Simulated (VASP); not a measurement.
K, 4 atoms in the cell. It takes space group P6_3/mmc (No. 194, hexagonal). Conventional cell: a = 4.615 Å, b = 4.615 Å, c = 14.712 Å, α = 90.00°, β = 90.00°, γ = 120.00°. This isn't the form of K at room conditions, which is bcc. This cell differs from its parent crystal: strain along c alone, the other axes held: -2.0 %.

- Program: VASP 6.6.1
- Task: single point
- Functional: PBE
- Dispersion: D3(BJ)
- Potentials or basis: VASP PAW PBE potentials, release 64 (K_sv)
- Cutoff: 520 eV
- k mesh: 12 × 12 × 4
- Occupations: gaussian, width 0.1 eV
- Spin: no spin polarisation
- Dipole correction: no
- Further INCAR settings: ALGO = Fast; EDIFF = 1e-07; NBANDS = 26

Potentials or basis: VASP PAW PBE potentials, release 64 (K_sv).

Launch:

```bash
$ cat potpaw_PBE.64/K_sv/POTCAR > POTCAR
$ mpirun -np 1 vasp_std > vasp.out
```

Hardware: 1 thread of AMD EPYC 9R45 96-Core Processor (Zen 5), on a shared host.

Q: Estimate the wall time of this run.

A: Wall time 5.6 min on 1 thread of AMD EPYC 9R45 96-Core Processor (Zen 5), on a shared host, peak memory 0.53 GiB. Counts: scf iterations 21, k points 57.
